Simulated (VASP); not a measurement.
# Si15HC16 (a cell with a defect) in VASP: further runs

The runs below take Si15HC16 (a cell with a defect) through single point, with LDA, PBE, r2SCAN.

Program: VASP 6.6.1. These are calculated values, not measurements. Logs are shortened: lines on timing, memory, paths and dates and some standing lists are left out, and cuts for length are marked.

### 1 The cell of the first run

The cell holds a defect, 32 atoms: a = 7.586 Å, b = 7.586 Å, c = 7.586 Å, α = 109.47°, β = 109.47°, γ = 109.47°.

### 2 Single point, LDA

INCAR

```
SYSTEM = Si15HC16
PREC = Accurate
ENCUT = 520
EDIFF = 1E-6
ISMEAR = -1
SIGMA = 0.01
LREAL = Auto
LASPH = .TRUE.
NELM = 120
ALGO = Normal
ISIF = 2
LWAVE = .FALSE.
LCHARG = .FALSE.
NBANDS = 84
NELECT = 126.0
GGA_COMPAT = .FALSE.
```

KPOINTS

```
Automatic mesh
0
Gamma
  1 1 1
  0.25 0.25 0.25
```

POSCAR

```
Si15HC16
1.0
   -4.3797049987      4.3797049987     -4.3797049987
    4.3797049987      4.3797049987      4.3797049987
    4.3797049987     -4.3797049987     -4.3797049987
Si C H
15 16 1
Direct
   -0.0020740368     -0.0012323430      0.7467299180
    0.0009612592      0.2509746822      0.4986444818
    0.0010745313      0.4997025427      0.2500717962
   -0.0019679896      0.7478151249     -0.0020498392
    0.2501359273      0.0018402036      0.4986671906
    0.2501052437      0.4995443234      0.0009590051
    0.2499497573      0.7501297750      0.7492302151
    0.4988549009      0.0020705846      0.2500710059
    0.4988669310      0.2509101524      0.0011309247
    0.4980919867      0.4989319000      0.7477234329
    0.4980375640      0.7486407627      0.4979056334
    0.7469158873     -0.0011021836     -0.0021375561
    0.7493548584      0.2508791379      0.7492731692
    0.7477029827      0.4986904416      0.4977329781
    0.7493469072      0.7501954280      0.2498128516
   -0.0148565293     -0.0139972497     -0.0149789676
   -0.0017772617      0.2501058339      0.7503415419
    0.0021970561      0.5022069900      0.5012217128
   -0.0017722446      0.7512527444      0.2491720892
    0.2493056639     -0.0009881541      0.7503251591
    0.2499399612      0.2507769454      0.5262144019
    0.2499108619      0.5269362311      0.2498907964
    0.2493686726      0.7512973817     -0.0018487348
    0.5014639035      0.0031536429      0.5012579900
    0.5258913298      0.2508079599      0.2498259158
    0.5014480800      0.5022554114      0.0022207925
    0.4986539302      0.7498925194      0.7489748756
    0.7504432245     -0.0009136050      0.2491583429
    0.7505009705      0.2501297227     -0.0018472505
    0.7491187080      0.4995014237      0.7489626587
    0.7489893249      0.7497729309      0.4984267031
    0.1297825711      0.1306818032      0.1294884119
```

Potentials or basis: VASP PAW LDA potentials, release 64 (Si, C, H).

Started as:

```bash
> cat potpaw_LDA.64/Si/POTCAR potpaw_LDA.64/C/POTCAR potpaw_LDA.64/H/POTCAR > POTCAR
> mpirun -np 1 vasp_std > vasp.out
```

OUTCAR:

```text
SYSTEM = Si15HC16
   PREC = Accurate
   ENCUT = 520
   EDIFF = 1E-6
   ISMEAR = -1
   LREAL = Auto
   LASPH = .TRUE.
   NELM = 120
   ISIF = 2
   NELECT = 126.0

 ion  position               nearest neighbor table
   1  0.998  0.999  0.747-  16 1.87  31 1.89  17 1.90  20 1.90  15 3.08  11 3.10  14 3.10   5 3.10
                             2 3.10   7 3.10  13 3.10   6 3.10   9 3.10  12 3.11   4 3.11
   2  0.001  0.251  0.499-  21 1.83  18 1.90  28 1.90  17 1.92  10 3.08   3 3.08   5 3.09   7 3.09
                             1 3.10  15 3.10  12 3.10  14 3.10   8 3.11  13 3.11   6 3.11
   3  0.001  0.500  0.250-  22 1.83  18 1.90  29 1.90  19 1.92  11 3.08   2 3.08   6 3.09   7 3.09
                             4 3.10  13 3.10  12 3.10  14 3.10   5 3.11   9 3.11  15 3.11
   4  0.998  0.748  0.998-  16 1.87  30 1.89  19 1.90  23 1.90  13 3.08  10 3.10  14 3.10   3 3.10
                             6 3.10  15 3.10   7 3.10   5 3.10   8 3.10   1 3.11  12 3.11
   5  0.250  0.002  0.499-  21 1.83  24 1.90  19 1.90  20 1.92  10 3.08   8 3.08   2 3.09  13 3.09
                             1 3.10   4 3.10  15 3.10  11 3.10   3 3.11   7 3.11   9 3.11
   6  0.250  0.500  0.001-  22 1.83  26 1.90  17 1.90  23 1.92  11 3.08   9 3.08   3 3.09  15 3.09
                             4 3.10  13 3.10   1 3.10  10 3.10   7 3.11   2 3.11   8 3.11
   7  0.250  0.750  0.749-  18 1.88  23 1.89  20 1.89  27 1.89  12 3.08   2 3.09   3 3.09  10 3.09
                            11 3.09   4 3.10   1 3.10   9 3.10   8 3.10  14 3.11   5 3.11   6 3.11
   8  0.499  0.002  0.250-  25 1.83  24 1.90  23 1.90  28 1.92  14 3.08   5 3.08   9 3.08  13 3.09
                            12 3.10   4 3.10   7 3.10  11 3.10   2 3.11  15 3.11   6 3.11
   9  0.499  0.251  0.001-  25 1.83  26 1.90  20 1.90  29 1.92  14 3.08   6 3.08   8 3.08  15 3.09
[... 14 lines left out ...]
  17  0.998  0.250  0.750-  13 1.89   1 1.90   6 1.90   2 1.92
  18  0.002  0.502  0.501-   7 1.88   3 1.90   2 1.90  14 1.91
  19  0.998  0.751  0.249-  15 1.89   4 1.90   5 1.90   3 1.92
  20  0.249  0.999  0.750-   7 1.89   1 1.90   9 1.90   5 1.92
  21  0.250  0.251  0.526-  10 1.83   5 1.83   2 1.83
  22  0.250  0.527  0.250-  11 1.82   3 1.83   6 1.83
  23  0.249  0.751  0.998-   7 1.89   4 1.90   8 1.90   6 1.92
  24  0.501  0.003  0.501-  13 1.88   8 1.90   5 1.90  11 1.91
  25  0.526  0.251  0.250-  14 1.82   9 1.83   8 1.83
  26  0.501  0.502  0.002-  15 1.88   6 1.90   9 1.90  10 1.91
  27  0.499  0.750  0.749-  12 1.89   7 1.89  10 1.90  11 1.90
  28  0.750  0.999  0.249-  15 1.89  12 1.90   2 1.90   8 1.92
  29  0.751  0.250  0.998-  13 1.89  12 1.90   3 1.90   9 1.92
  30  0.749  0.500  0.749-   4 1.89  13 1.89  10 1.90  14 1.90
  31  0.749  0.750  0.498-   1 1.89  15 1.89  11 1.90  14 1.90
  32  0.130  0.131  0.129-  16 1.10

  LATTYP: Found a body centered cubic cell.
 ALAT       =     8.7594099974

  Lattice vectors:

 A1 = (  -4.3797049987,   4.3797049987,  -4.3797049987)
 A2 = (   4.3797049987,   4.3797049987,   4.3797049987)
 A3 = (   4.3797049987,  -4.3797049987,  -4.3797049987)

Analysis of symmetry for initial positions (statically):
=====================================================================
 Subroutine PRICEL returns:
 Original cell was already a primitive cell.

 Routine SETGRP: Setting up the symmetry group for a
 body centered cubic supercell.

 Subroutine GETGRP returns: Found  1 space group operations
 (whereof  1 operations were pure point group operations)
 out of a pool of 48 trial point group operations.

The static configuration has the point symmetry C_1 .

Analysis of symmetry for dynamics (positions and initial velocities):
=====================================================================
 Subroutine PRICEL returns:
 Original cell was already a primitive cell.

 Routine SETGRP: Setting up the symmetry group for a
 body centered cubic supercell.

 Subroutine GETGRP returns: Found  1 space group operations
 (whereof  1 operations were pure point group operations)
 out of a pool of 48 trial point group operations.

The dynamic configuration has the point symmetry C_1 .

 Subroutine INISYM returns: Found  1 space group operations
 (whereof  1 operations are pure point group operations),
 and found     1 'primitive' translations

----------------------------------------------------------------------------------------

                                     Primitive cell

  volume of cell :     336.0428

  direct lattice vectors                    reciprocal lattice vectors
[... 47 lines left out ...]
                 5           5
                 6           6
[... 24 lines left out ...]
                31          31
                32          32

----------------------------------------------------------------------------------------

 KPOINTS: Automatic mesh

Automatic generation of k-mesh.
 Grid dimensions read from file:
 generate k-points for:    1    1    1

[... 28 lines left out ...]
   NGXF,Y,Z  is equivalent  to a cutoff of  24.55, 24.55, 24.55 a.u.
 SYSTEM =  Si15HC16
   PREC   = accura    normal or accurate (medium, high low for compatibility)
   ISTART =      0    job   : 0-new  1-cont  2-samecut
   ICHARG =      2    charge: 1-file 2-atom 10-const
   ISPIN  =      1    spin polarized calculation?
   LNONCOLLINEAR =      F non collinear calculations
   LSORBIT =      F    spin-orbit coupling
   LASPH  =      T    aspherical Exc in radial PAW
   ENCUT  =  520.0 eV  38.22 Ry    6.18 a.u.  14.10 14.10 14.10*2*pi/ulx,y,z
   NELM   =    120;   NELMIN=  2; NELMDL= -5     # of ELM steps
   EDIFF  = 0.1E-05   stopping-criterion for ELM
   LREAL  =      T    real-space projection
   EDIFFG = 0.1E-04   stopping-criterion for IOM
   NSW    =      0    number of steps for IOM
   IBRION =     -1    ionic relax: 0-MD 1-quasi-New 2-CG
   NFREE  =      0    steps in history (QN), initial steepest desc. (CG)
   ISIF   =      2    stress and relaxation
   ISYM   =      2    0-nonsym 1-usesym 2-fastsym
   POTIM  = 0.5000    time-step for ionic-motion
   TEBEG  =    0.0;   TEEND  =   0.0 temperature during run
   PSTRESS=    0.0 pullay stress
   NELECT =     126.0000    total number of electrons
   NUPDOWN=      -1.0000    fix difference up-down
   EMIN   =  10.00;   EMAX   =-10.00  energy-range for DOS
   EFERMI =   0.00;   METHOD = LEGACY
   ISMEAR =    -1;   SIGMA  =   0.01  broadening in eV -4-tet -1-fermi 0-gaus
   EFERMI_NEDOS =   21; number of points for ismear=-14 and -15
   IALGO  =     38    algorithm
   IMIX   =      4    mixing-type and parameters
     AMIX     =   0.40;   BMIX     =  1.00
     AMIX_MAG =   1.60;   BMIX_MAG =  1.00
  volume/ion in A,a.u.               =      10.50        70.87
  Fermi-wavevector in a.u.,A,eV,Ry     =   1.180502  2.230826 18.960883  1.393586
  Thomas-Fermi vector in A             =   2.316793
   LORBIT       =      0    0 simple, 1 ext, 2 COOP (PROOUT), +10 PAW based schemes
   GGA     = CA    functional components
   LHFCALC =     F    Hartree Fock is set to
   AEXX    =    0.0000 exact exchange contribution
   IVDW    =     0    specifies the selected vdW correction
   LEPSILON=     F    determine dielectric tensor
   LRPA    =     F    only Hartree local field effects (RPA)
 non-spin polarized calculation
  energy-cutoff  :      520.00
  volume of cell :      336.04
 maximum number of plane-waves:      9024
 NGX is ok and might be reduce to    56

 number of electron     125.9999990 magnetization

 Free energy of the ion-electron system (eV)
  ---------------------------------------------------
  ext. energy  EPLUGINS =         0.00000000
  ---------------------------------------------------
  free energy    TOTEN  =      -247.80618498 eV

  energy without entropy =     -247.77846071  energy(sigma->0) =     -247.79232285

 E-fermi :   8.1952     XC(G=0): -11.3478

 val. band max:        8.1950519423   @ k =   0.2500   0.2500   0.2500
 cond. band min:       8.1954123370   @ k =   0.2500   0.2500   0.2500
 fundamental gap:      0.0003603946
 Fermi energy:         8.1952321396

 k-point     1 :       0.2500    0.2500    0.2500
  band No.  band energies     occupation
      1      -6.7974      2.00000
      2      -6.7475      2.00000
      3      -6.7464      2.00000
      4      -6.2592      2.00000
      5      -4.1769      2.00000
      6      -4.0481      2.00000
[... 67 lines left out ...]
     74      11.7063      0.00000
     75      11.7088      0.00000
 [bands above 75 left out]

------------------------ aborting loop because EDIFF is reached ----------------------------------------

  FORCE on cell =-STRESS in cart. coord.  units (eV):
  Direction    XX          YY          ZZ          XY          YZ          ZX
  --------------------------------------------------------------------------------------
  -------------------------------------------------------------------------------------
  Total        1.7239755      1.6740074      1.7058199      0.9834879     -0.9724323     -0.9620140
  in kB        8.2195321      7.9812953      8.1329706      4.6890520     -4.6363413     -4.5866691
  external PRESSURE =       8.1112660 kB  Pullay stress =       0.0000000 kB

 VOLUME and BASIS-vectors are now :
 -----------------------------------------------------------------------------
  energy-cutoff  :      520.00
  volume of cell :      336.04
      direct lattice vectors                 reciprocal lattice vectors
    -4.379704999  4.379704999 -4.379704999     0.000000000  0.114162940 -0.114162940
     4.379704999  4.379704999  4.379704999     0.114162940  0.114162940  0.000000000
     4.379704999 -4.379704999 -4.379704999     0.114162940  0.000000000 -0.114162940

 POSITION                                       TOTAL-FORCE (eV/Angst)
 -----------------------------------------------------------------------------------
      3.27414      5.47447     -3.26677         0.010090     -0.010481     -0.021492
      3.27890     -1.08051     -1.08893        -0.004912     -0.008856     -0.029982
      3.27908      1.09802      1.08860        -0.012755      0.023594      0.006691
      3.27485      3.27557     -5.46660         0.002903      0.020672      0.010572
      1.09655     -1.08043     -3.27148         0.024089     -0.009433     -0.007223
      1.09667      3.27904      1.08827         0.032761      0.006247      0.003104
[... 24 lines left out ...]
      2.18639      4.38117     -2.17953         0.005814      0.015629      0.011816
      0.57106      0.57364     -0.56318         0.165285      0.163403     -0.163857
 -----------------------------------------------------------------------------------
    total drift:                               -0.041926     -0.048336     -0.018157

  FREE ENERGIE OF THE ION-ELECTRON SYSTEM (eV)
  ---------------------------------------------------
  free  energy   TOTEN  =      -247.8061849786 eV

  energy  without entropy=     -247.7784607148  energy(sigma->0) =     -247.79232285
```

It took 1.8 min on 1 thread of Intel Xeon 8481C, shared host; peak memory 0.33 GiB.

Results:

* Free energy: -247.8062 eV
* Largest force: 0.467 eV/Å

Forces on the atoms (eV/Å):
```
Si   0.010 -0.010 -0.021
Si  -0.005 -0.009 -0.030
Si  -0.013  0.024  0.007
Si   0.003  0.021  0.011
Si   0.024 -0.009 -0.007
Si   0.033  0.006  0.003
Si  -0.010  0.009 -0.004
Si  -0.025  0.015 -0.002
Si  -0.015  0.015  0.006
Si   0.002 -0.021 -0.011
Si  -0.001 -0.001  0.015
Si  -0.014  0.010 -0.028
Si   0.003  0.005  0.005
Si   0.009  0.006 -0.008
Si   0.015 -0.014 -0.006
C   -0.269 -0.272  0.268
C   -0.007  0.006  0.014
C    0.000  0.001 -0.007
C   -0.009 -0.002 -0.010
C    0.000 -0.003  0.010
C    0.088 -0.082 -0.085
C    0.090  0.094  0.081
C    0.000 -0.024 -0.010
C    0.003 -0.012  0.003
C   -0.093  0.082 -0.102
C   -0.009 -0.009  0.002
C    0.005  0.007  0.021
C   -0.003 -0.004  0.012
C    0.015 -0.010  0.015
C    0.001  0.003  0.011
C    0.006  0.016  0.012
H    0.165  0.163 -0.164
```

Caveat: the k points lie up to 1.01 Å⁻¹ apart, too coarse for converged energies, forces and pressures; the cell carries a net charge on a neutralising background, which shifts energy and pressure; the cell is charged against a uniform background, so pressure and absolute levels hang on convention.

### 3 Single point, PBE

INCAR

```
ALGO = Normal
EDIFF = 1E-6
ENCUT = 520
GGA = PE
GGA_COMPAT = F
ISIF = 2
ISMEAR = -1
LASPH = T
LCHARG = F
LREAL = Auto
LWAVE = F
NBANDS = 84
NELECT = 124.0
NELM = 120
PREC = Accurate
SIGMA = 0.01
```

KPOINTS

```
k-points
0
Gamma
  1 1 1
```

POSCAR

```
Si15HC16
1.0
   -4.3797049987      4.3797049987     -4.3797049987
    4.3797049987      4.3797049987      4.3797049987
    4.3797049987     -4.3797049987     -4.3797049987
Si C H
15 16 1
Direct
   -0.0019323145     -0.0018526496      0.7475222678
   -0.0042582034      0.2498241953      0.4971000621
   -0.0042261921      0.4969698478      0.2499125735
   -0.0019434729      0.7474204824     -0.0017415154
    0.2497446988     -0.0041626516      0.4971021891
    0.2497117974      0.4969339872     -0.0040299928
    0.2508827387      0.7491855141      0.7493323344
    0.4968870657     -0.0041513614      0.2499317614
    0.4968872966      0.2498256034     -0.0040357924
    0.5042609252      0.5043351755      0.7521311502
    0.5042551750      0.7520087852      0.5044316251
    0.7473268070     -0.0018492924     -0.0017225206
    0.7491146516      0.2509821959      0.7493373989
    0.7519199574      0.5043313180      0.5044365861
    0.7491137636      0.7492038076      0.2510999502
   -0.0123606723     -0.0122628807     -0.0121551775
   -0.0008725565      0.2488750955      0.7509633150
    0.0020899071      0.5009115307      0.5010166335
   -0.0008844577      0.7508370116      0.2489830814
    0.2487964011     -0.0008034847      0.7509555257
    0.2512591337      0.2513495029      0.5342224828
    0.2512952294      0.5340596936      0.2514769138
    0.2487809803      0.7508230539     -0.0006715836
    0.5008178072      0.0021573213      0.5010253119
    0.5339978326      0.2513600640      0.2514552707
    0.5008044747      0.5009002386      0.0022775973
    0.4996279993      0.7498406432      0.7499634336
    0.7507396536     -0.0008008687      0.2489908353
    0.7507565727      0.2488845658     -0.0006598462
    0.7497483333      0.4997068853      0.7499460467
    0.7497862376      0.7498592303      0.4998630665
    0.1316693868      0.1318135725      0.1318948715
```

Potentials or basis: VASP PAW PBE potentials, release 64 (Si, C, H).

Started as:

```bash
> cat potpaw_PBE.64/Si/POTCAR potpaw_PBE.64/C/POTCAR potpaw_PBE.64/H/POTCAR > POTCAR
> mpirun -np 1 vasp_gam > vasp.out
```

It took 52 s on 1 thread of Intel Xeon 8481C, shared host; peak memory 0.4 GiB.

The run converged. Its results:

```yaml
Free_energy: -238.4215 eV
Largest_force: 0.354 eV/Å
```

Forces in eV/Å, atoms in the order of the input:
```
Si  -0.078  0.201  0.077
Si   0.006  0.012  0.034
Si   0.011 -0.036 -0.013
Si  -0.080 -0.079 -0.202
Si  -0.034  0.010 -0.005
Si  -0.034  0.013 -0.010
Si  -0.068  0.058 -0.056
Si   0.013 -0.036 -0.008
Si   0.011  0.007  0.035
Si   0.049 -0.056 -0.044
Si   0.051  0.045  0.051
Si   0.198 -0.079  0.081
Si   0.053  0.056  0.067
Si  -0.055  0.047 -0.048
Si   0.054 -0.066 -0.056
C    0.205  0.204 -0.204
C   -0.155  0.011 -0.083
C    0.056 -0.126  0.124
C   -0.156  0.086 -0.011
C    0.087  0.014  0.157
C    0.057 -0.064 -0.058
C    0.059  0.057  0.066
C    0.086 -0.156 -0.009
C   -0.123 -0.124 -0.055
C   -0.064  0.057 -0.059
C   -0.126  0.054  0.125
C   -0.236  0.092 -0.093
C    0.005  0.088  0.154
C    0.004 -0.156 -0.087
C    0.095  0.092  0.236
C    0.093 -0.239 -0.090
H    0.014  0.014 -0.015
```

Levels at points of the mesh, in eV from the Fermi level:
| k point | band 59 | band 60 | band 61 | band 62 | band 63 | band 64 | band 65 | band 66 |
| --- | --- | --- | --- | --- | --- | --- | --- | --- |
| (0.00, 0.00, 0.00) | -0.83 | -0.61 | -0.61 | -0.26 | 0.54 | 0.54 | 1.50 | 1.50 |

Caveat: the k points lie up to 1.01 Å⁻¹ apart, too coarse for converged energies, forces and pressures; the cell carries a net charge on a neutralising background, which shifts energy and pressure; the cell is charged against a uniform background, so pressure and absolute levels hang on convention.

### 4 Single point, r2SCAN

POSCAR is that of step 3.

INCAR.step1

```
SYSTEM = Si15HC16
ALGO = Normal ; EDIFF = 1E-5
ENCUT = 580 ; GGA = PE
GGA_COMPAT = .False. ; ISMEAR = -1
LASPH = .True. ; LCHARG = .False.
LREAL = Auto ; LWAVE = .True.
NBANDS = 84 ; NELECT = 124.0
NELM = 120 ; PREC = Accurate
SIGMA = 0.01
```

INCAR.step2

```
SYSTEM = Si15HC16
ALGO = Normal ; EDIFF = 1E-6
ENCUT = 580 ; GGA_COMPAT = .False.
ISIF = 2 ; ISMEAR = -1
ISTART = 1 ; LASPH = .True.
LCHARG = .False. ; LMIXTAU = .True.
LREAL = Auto ; LWAVE = .False.
METAGGA = R2SCAN ; NBANDS = 84
NELECT = 124.0 ; NELM = 120
PREC = Accurate ; SIGMA = 0.01
```

KPOINTS

```
Automatic mesh
0
Gamma
  1 1 1
  0.25 0.25 0.25
```

Started as:

```bash
> cat potpaw_PBE.64/Si/POTCAR potpaw_PBE.64/C/POTCAR potpaw_PBE.64/H/POTCAR > POTCAR
> cp INCAR.step1 INCAR
> mpirun -np 1 vasp_std > vasp.out
> cp INCAR.step2 INCAR
> mpirun -np 1 vasp_std > vasp.out
```

It took 3.9 min on 1 thread of Intel Xeon 8481C, shared host; peak memory 0.54 GiB.

It converged, with:

- Free energy: -304.2944 eV
- Largest force: 0.171 eV/Å

Forces in eV/Å, atoms in the order of the input:
```
Si   0.025 -0.015 -0.025
Si   0.007  0.000  0.011
Si   0.013 -0.014 -0.001
Si   0.023  0.024  0.014
Si  -0.012 -0.002 -0.006
Si  -0.012  0.014  0.004
Si  -0.004  0.001  0.003
Si  -0.001 -0.014 -0.009
Si  -0.003  0.009  0.013
Si   0.020  0.009 -0.016
Si   0.022  0.016 -0.015
Si  -0.017  0.024 -0.021
Si  -0.006 -0.001  0.003
Si   0.012  0.018 -0.020
Si  -0.004 -0.004  0.002
C   -0.014 -0.013  0.014
C   -0.002  0.007 -0.016
C   -0.020 -0.005  0.004
C   -0.003  0.018 -0.011
C    0.019  0.009  0.002
C    0.032 -0.022 -0.033
C    0.033  0.031  0.024
C    0.018 -0.003 -0.010
C   -0.003  0.000  0.020
C   -0.022  0.031 -0.034
C   -0.003 -0.019  0.001
C   -0.011  0.000  0.002
C    0.011  0.019  0.002
C    0.008 -0.003 -0.017
C   -0.002 -0.001  0.009
C   -0.004 -0.011  0.006
H   -0.099 -0.099  0.097
```

Levels at points of the mesh, in eV from the Fermi level:
| k point | band 60 | band 61 | band 62 | band 63 | band 64 | band 65 |
| --- | --- | --- | --- | --- | --- | --- |
| (0.25, 0.25, 0.25) | -0.80 | -0.80 | -0.31 | 0.63 | 0.63 | 4.04 |

Caveat: the k points lie up to 1.01 Å⁻¹ apart, too coarse for converged energies, forces and pressures; the cell carries a net charge on a neutralising background, which shifts energy and pressure; the cell is charged against a uniform background, so pressure and absolute levels hang on convention; the PAW data sets were made with another functional, which shifts forces and pressure a little.
